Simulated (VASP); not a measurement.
# BN (P6_3/mmc) in VASP: relaxation of cell and atoms with PBE

Aim: the relaxation of cell and atoms of BN with PBE.

Program: VASP 6.6.1. These are calculated values, not measurements. Logs are shortened: lines on timing, memory, paths and dates and some standing lists are left out, and cuts for length are marked.

## (1) The cell of the first run

Symmetry: P6_3/mmc, No. 194, hexagonal system. The conventional cell has a = 2.527 Å, b = 2.527 Å, c = 3.158 Å, α = 90.00°, β = 90.00°, γ = 120.00°. B (site symmetry -6m2) has 5 N at 1.46 to 1.58 Å within 1.9 Å. N (site symmetry -6m2) has 5 B at 1.46 to 1.58 Å within 1.9 Å.

## (2) Relaxation of cell and atoms, PBE

INCAR

```
SYSTEM = BN
PREC = Accurate
ENCUT = 1330
EDIFF = 1E-7
ISMEAR = -1
SIGMA = 0.02
LREAL = .False.
LASPH = .True.
NELM = 120
ALGO = Normal
ISIF = 3
LWAVE = .False.
LCHARG = .False.
GGA = PE
IBRION = 2
NSW = 80
EDIFFG = -0.005
GGA_COMPAT = .False.
NELMIN = 4
```

KPOINTS

```
regular mesh
0
Gamma
  12 12 8
  0 0 0
```

POSCAR

```
BN
1.0
    2.5265182643      0.0000000000      0.0000000000
   -1.2632591321      2.1880290000      0.0000000000
    0.0000000000      0.0000000000      3.1579800000
B N
2 2
Direct
    0.3333333333      0.6666666667      0.2500000000
    0.6666666667      0.3333333333      0.7500000000
    0.6666666667      0.3333333333      0.2500000000
    0.3333333333      0.6666666667      0.7500000000
```

Potentials or basis: VASP PAW PBE potentials, release 64 (B_h, N_h).

Launch:

```console
cat potpaw_PBE.64/B_h/POTCAR potpaw_PBE.64/N_h/POTCAR > POTCAR
mpirun -np 1 vasp_std > vasp.out
```

OUTCAR:

```text
SYSTEM = BN
   PREC = Accurate
   ENCUT = 1330
   EDIFF = 1E-7
   ISMEAR = -1
   LREAL = .False.
   LASPH = .True.
   NELM = 120
   ISIF = 3
   GGA = PE
   IBRION = 2
   NSW = 80
   EDIFFG = -0.005
   NELMIN = 4

 ion  position               nearest neighbor table
   1  0.333  0.667  0.250-   3 1.46   3 1.46   3 1.46
   2  0.667  0.333  0.750-   4 1.46   4 1.46   4 1.46
   3  0.667  0.333  0.250-   1 1.46   1 1.46   1 1.46
   4  0.333  0.667  0.750-   2 1.46   2 1.46   2 1.46

  LATTYP: Found a hexagonal cell.
 ALAT       =     2.5265182643
 C/A-ratio  =     1.2499335725

  Lattice vectors:

 A1 = (   2.5265182643,   0.0000000000,   0.0000000000)
 A2 = (  -1.2632591321,   2.1880290000,   0.0000000000)
 A3 = (   0.0000000000,   0.0000000000,   3.1579800000)

Analysis of symmetry for initial positions (statically):
=====================================================================
 Subroutine PRICEL returns:
 Original cell was already a primitive cell.

 Routine SETGRP: Setting up the symmetry group for a
 hexagonal supercell.

 Subroutine GETGRP returns: Found 24 space group operations
 (whereof 12 operations were pure point group operations)
 out of a pool of 24 trial point group operations.

The static configuration has the point symmetry D_3d.
 The point group associated with its full space group is D_6h.

Analysis of symmetry for dynamics (positions and initial velocities):
=====================================================================
 Subroutine PRICEL returns:
 Original cell was already a primitive cell.

 Routine SETGRP: Setting up the symmetry group for a
 hexagonal supercell.

 Subroutine GETGRP returns: Found 24 space group operations
 (whereof 12 operations were pure point group operations)
 out of a pool of 24 trial point group operations.

The dynamic configuration has the point symmetry D_3d.
 The point group associated with its full space group is D_6h.

 Subroutine INISYM returns: Found 24 space group operations
 (whereof 12 operations are pure point group operations),
 and found     1 'primitive' translations

----------------------------------------------------------------------------------------

                                     Primitive cell

  volume of cell :      17.4576

  direct lattice vectors                    reciprocal lattice vectors
     2.526518264  0.000000000  0.000000000     0.395801611  0.228516167  0.000000000
    -1.263259132  2.188029000  0.000000000     0.000000000  0.457032334  0.000000000
     0.000000000  0.000000000  3.157980000     0.000000000  0.000000000  0.316658117

  length of vectors
     2.526518264  2.526518264  3.157980000     0.457032334  0.457032334  0.316658117

  position of ions in fractional coordinates (direct lattice)
     0.333333333  0.666666667  0.250000000
     0.666666667  0.333333333  0.750000000
     0.666666667  0.333333333  0.250000000
     0.333333333  0.666666667  0.750000000

  ion indices of the primitive-cell ions
   primitive index   ion index
                 1           1
                 2           2
                 3           3
                 4           4

----------------------------------------------------------------------------------------

 KPOINTS: regular mesh

Automatic generation of k-mesh.
 Grid dimensions read from file:
 generate k-points for:   12   12    8

 Generating k-lattice:

  Cartesian coordinates                     Fractional coordinates (reciprocal lattice)
     0.032983468  0.019043014  0.000000000     0.083333333  0.000000000  0.000000000
     0.000000000  0.038086028  0.000000000     0.000000000  0.083333333  0.000000000
     0.000000000  0.000000000  0.039582265     0.000000000  0.000000000  0.125000000

  Length of vectors
     0.038086028  0.038086028  0.039582265

  Shift w.r.t. Gamma in fractional coordinates (k-lattice)
     0.000000000  0.000000000  0.000000000

 Subroutine IBZKPT returns following result:
 ===========================================

 Found     95 irreducible k-points:

 Following reciprocal coordinates:
            Coordinates               Weight
  0.000000  0.000000  0.000000      1.000000
  0.083333  0.000000  0.000000      6.000000
  0.166667  0.000000  0.000000      6.000000
  0.250000  0.000000  0.000000      6.000000
  0.333333 -0.000000  0.000000      6.000000
  0.416667  0.000000  0.000000      6.000000
[... 16 lines left out ...]
  0.250000  0.000000  0.125000     12.000000
  0.333333 -0.000000  0.125000     12.000000
 [... further k-points ...]
   k-points           NKPTS =     95   k-points in BZ     NKDIM =     95   number of bands    NBANDS=     12
   number of dos      NEDOS =    301   number of ions     NIONS =      4
   total plane-waves  NPLWV =  36000
   dimension x,y,z NGX =    30 NGY =   30 NGZ =   40
   dimension x,y,z NGXF=    60 NGYF=   60 NGZF=   80
   ions per type =               2   2
   NGX,Y,Z   is equivalent  to a cutoff of  19.74, 19.74, 21.06 a.u.
   NGXF,Y,Z  is equivalent  to a cutoff of  39.48, 39.48, 42.11 a.u.
 SYSTEM =  BN
   PREC   = accura    normal or accurate (medium, high low for compatibility)
   ISTART =      0    job   : 0-new  1-cont  2-samecut
   ICHARG =      2    charge: 1-file 2-atom 10-const
   ISPIN  =      1    spin polarized calculation?
   LNONCOLLINEAR =      F non collinear calculations
   LSORBIT =      F    spin-orbit coupling
   LASPH  =      T    aspherical Exc in radial PAW
   ENCUT  = 1330.0 eV  97.75 Ry    9.89 a.u.   7.51  7.51  9.39*2*pi/ulx,y,z
   NELM   =    120;   NELMIN=  4; NELMDL= -5     # of ELM steps
   EDIFF  = 0.1E-06   stopping-criterion for ELM
   LREAL  =      F    real-space projection
   EDIFFG = -.5E-02   stopping-criterion for IOM
   NSW    =     80    number of steps for IOM
   IBRION =      2    ionic relax: 0-MD 1-quasi-New 2-CG
   NFREE  =      1    steps in history (QN), initial steepest desc. (CG)
   ISIF   =      3    stress and relaxation
   ISYM   =      2    0-nonsym 1-usesym 2-fastsym
   POTIM  = 0.5000    time-step for ionic-motion
   TEBEG  =    0.0;   TEEND  =   0.0 temperature during run
   PSTRESS=    0.0 pullay stress
   NELECT =      16.0000    total number of electrons
   NUPDOWN=      -1.0000    fix difference up-down
   EMIN   =  10.00;   EMAX   =-10.00  energy-range for DOS
   EFERMI =   0.00;   METHOD = LEGACY
   ISMEAR =    -1;   SIGMA  =   0.02  broadening in eV -4-tet -1-fermi 0-gaus
   EFERMI_NEDOS =   21; number of points for ismear=-14 and -15
   IALGO  =     38    algorithm
   IMIX   =      4    mixing-type and parameters
     AMIX     =   0.40;   BMIX     =  1.00
     AMIX_MAG =   1.60;   BMIX_MAG =  1.00
  volume/ion in A,a.u.               =       4.36        29.45
  Fermi-wavevector in a.u.,A,eV,Ry     =   1.590205  3.005052 34.405772  2.528753
  Thomas-Fermi vector in A             =   2.688936
   LORBIT       =      0    0 simple, 1 ext, 2 COOP (PROOUT), +10 PAW based schemes
   GGA     = PE    functional components
   LHFCALC =     F    Hartree Fock is set to
   AEXX    =    0.0000 exact exchange contribution
   IVDW    =     0    specifies the selected vdW correction
   LEPSILON=     F    determine dielectric tensor
   LRPA    =     F    only Hartree local field effects (RPA)
 conjugate gradient relaxation of ions
 non-spin polarized calculation
  energy-cutoff  :     1330.00
  volume of cell :       17.46
 maximum number of plane-waves:      1948
   NGX = 15   NGY = 15   NGZ = 19

--------------------------------------- Ionic step        1  -------------------------------------------

 number of electron      16.0000001 magnetization

 Free energy of the ion-electron system (eV)
  ---------------------------------------------------
  ext. energy  EPLUGINS =         0.00000000
  ---------------------------------------------------
  free energy    TOTEN  =       -26.78948642 eV

  energy without entropy =      -26.78948642  energy(sigma->0) =      -26.78948642

------------------------ aborting loop because EDIFF is reached ----------------------------------------

  FORCE on cell =-STRESS in cart. coord.  units (eV):
  Direction    XX          YY          ZZ          XY          YZ          ZX
  --------------------------------------------------------------------------------------
  -------------------------------------------------------------------------------------
  Total       15.5431845     15.5431845     38.1420259      0.0000000     -0.0000000      0.0000000
  in kB     1426.4800222   1426.4800221   3500.4948889      0.0000000     -0.0000000      0.0000000
  external PRESSURE =    2117.8183111 kB  Pullay stress =       0.0000000 kB
[... 61 lines left out ...]
  energy  without entropy=      -29.4270726605  energy(sigma->0) =      -29.42707266

--------------------------------------- Ionic step        3  -------------------------------------------

 number of electron      15.9999999 magnetization

 E-fermi :  10.8034     XC(G=0): -12.5106

 val. band max:       10.4016344529   @ k =   0.0000   0.0000   0.0000
 cond. band min:      12.3659546461   @ k =   0.5000   0.0000   0.0000
 fundamental gap:      1.9643201931
 Fermi energy:        10.8034361224

 k-point     1 :       0.0000    0.0000    0.0000
  band No.  band energies     occupation
      1     -11.2672      2.00000
      2      -5.7092      2.00000
      3      -1.1342      2.00000
      4       4.6813      2.00000
      5       4.6813      2.00000
      6       7.2026      2.00000
      7       7.2026      2.00000
      8      10.4016      2.00000
      9      13.2689      0.00000
     10      15.1773      0.00000
     11      15.1773      0.00000
     12      16.8373      0.00000
[... 376 lines left out ...]
  FREE ENERGIE OF THE ION-ELECTRON SYSTEM (eV)
  ---------------------------------------------------
  free  energy   TOTEN  =       -31.5624690881 eV

  energy  without entropy=      -31.5624690881  energy(sigma->0) =      -31.56246909

[... ionic steps 4 to 12 ...]

--------------------------------------- Ionic step       13  -------------------------------------------

 number of electron      16.0000000 magnetization

------------------------ aborting loop because EDIFF is reached ----------------------------------------

  FORCE on cell =-STRESS in cart. coord.  units (eV):
  Direction    XX          YY          ZZ          XY          YZ          ZX
  --------------------------------------------------------------------------------------
  -------------------------------------------------------------------------------------
  Total        0.0657809      0.0657809     -0.0017726      0.0000000     -0.0000000      0.0000000
  in kB        3.6350840      3.6350840     -0.0979547      0.0000000     -0.0000000      0.0000000
  external PRESSURE =       2.3907378 kB  Pullay stress =       0.0000000 kB
[... 61 lines left out ...]
  energy  without entropy=      -34.3485451553  energy(sigma->0) =      -34.34854516

--------------------------------------- Ionic step       15  -------------------------------------------

 number of electron      16.0000000 magnetization

 Free energy of the ion-electron system (eV)
  ---------------------------------------------------
  ext. energy  EPLUGINS =         0.00000000
  ---------------------------------------------------
  free energy    TOTEN  =       -34.34857107 eV

  energy without entropy =      -34.34857107  energy(sigma->0) =      -34.34857107

 E-fermi :   6.5531     XC(G=0): -11.6044

 val. band max:        6.0814466545   @ k =   0.2500   0.2500   0.0000
 cond. band min:       9.8579450052   @ k =   0.5000   0.0000   0.2500
 fundamental gap:      3.7764983507
 Fermi energy:         6.5531047485

 k-point     1 :       0.0000    0.0000    0.0000
  band No.  band energies     occupation
      1     -12.6328      2.00000
      2     -11.3048      2.00000
      3      -1.8330      2.00000
      4       3.7602      2.00000
      5       4.1785      2.00000
      6       4.1785      2.00000
      7       4.4708      2.00000
      8       4.4708      2.00000
      9      13.1809      0.00000
     10      16.8163      0.00000
     11      16.8163      0.00000
     12      18.0453      0.00000
[... 376 lines left out ...]
  FREE ENERGIE OF THE ION-ELECTRON SYSTEM (eV)
  ---------------------------------------------------
  free  energy   TOTEN  =       -34.3485710736 eV

  energy  without entropy=      -34.3485710736  energy(sigma->0) =      -34.34857107

 reached required accuracy - stopping structural energy minimisation
```

It took 12 min on 1 thread of Intel Xeon Platinum 8375C at 2.90GHz (Ice Lake), shared host; peak memory 0.22 GiB.

Results:

```yaml
Free_energy: -34.3486 eV
Relaxed_volume: 7.25 Å³/atom
Relaxed_cell: a = 2.514 Å, b = 2.514 Å, c = 5.299 Å, α = 90.00°, β = 90.00°, γ = 120.00°
Space_group_after_relaxing_to_0.1_Å: P6_3/mmc (No. 194)
Energy_gained_by_relaxing: 1889.8 meV/atom
Ionic_steps: 15
Pressure_after_relaxing: 0.0 GPa
Band_gap_on_the_k_mesh: 3.78 eV (least direct gap 4.23 eV)
```

Step by step:
```
step  energy change (eV)  largest force (eV/Å)  pressure (GPa)  volume (Å³)
   1              0.0000                0.0000          211.78        17.46
   2             -2.6376                0.0000          -66.72        35.94
   3             -4.7730                0.0000          -19.83        25.90
   4             -6.6181                0.0000           17.21        24.72
   5             -6.7489                0.0000           58.15        23.86
   6             -6.8112                0.0000           46.07        24.09
   7             -7.4343                0.0000           23.64        27.35
   8             -7.4410                0.0000           20.66        27.92
   9             -7.4694                0.0000          -16.11        30.13
  10             -7.5589                0.0000           -0.42        29.07
  11             -7.5589                0.0000           -0.04        29.05
  12             -7.5590                0.0000            0.08        29.03
  13             -7.5591                0.0000            0.24        28.99
  14             -7.5591                0.0000           -0.30        29.03
  15             -7.5591                0.0000            0.00        29.01
```

Final structure:
```yaml
crystal:
  lattice:
    - [2.51421, 0.00000, 0.00000]
    - [-1.25711, 2.17737, 0.00000]
    - [0.00000, 0.00000, 5.29876]
  atoms:
    - { symbol: B, position: [0.33333, 0.66667, 0.25000] }
    - { symbol: B, position: [0.66667, 0.33333, 0.75000] }
    - { symbol: N, position: [0.66667, 0.33333, 0.25000] }
    - { symbol: N, position: [0.33333, 0.66667, 0.75000] }
```

Caveat: the volume moved by over 15 % at a fixed basis, so the end points are rough. A k mesh can miss the band edges.
